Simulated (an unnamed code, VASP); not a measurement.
## ZrB2 in VASP and in the unnamed code

```xyz
3
Lattice="3.1447 0.0000 0.0000 -1.5724 2.7234 0.0000 0.0000 0.0000 3.5099" Properties=species:S:1:pos:R:3 pbc="T T T"
Zr    0.0000    0.0000    0.0000
B     0.0000    1.8156    1.7549
B     1.5724    0.9078    1.7549
```

Alike in both runs: functional PBE; dispersion D3(BJ); k mesh 18 × 18 × 12; occupations gaussian, width 0.1 eV; no spin polarisation.

The unnamed code relaxed the structure, and its values are those at the end. VASP's run is a single point on that final structure, the one shown.

|  | VASP | unnamed code |
| --- | --- | --- |
| version | VASP 6.6.1 | unnamed code |
| potentials or method | VASP PAW PBE potentials, release 64 (Zr_sv, B) | scalar-relativistic, plane waves, PAW |
| plane-wave cutoff (eV) | 520 | 420 |
| valence electrons in the cell | 18 | 18 |

|  | VASP | unnamed code | unnamed code less VASP |
| --- | --- | --- | --- |
| gap on the k mesh at the Fermi level (eV) | none | none | - |
| pressure (GPa) | 0.1 | 0.0 | -0.16 |

A gap of «none» marks a metal or a gap that the smearing closes.

Run times:

- unnamed code: 31 s of wall time on 1 thread of an Arm Neoverse V2, started by `dft run input.yaml --threads 1 --pin off --max-ram 2560MiB --backend cpu --events-out ev --progress --plain --runs-dir out`.

Each time is that of a single run on a host shared with other jobs, which can slow it. The unnamed code's time covers its whole relaxation, of 6 steps. The unnamed code was a development build.
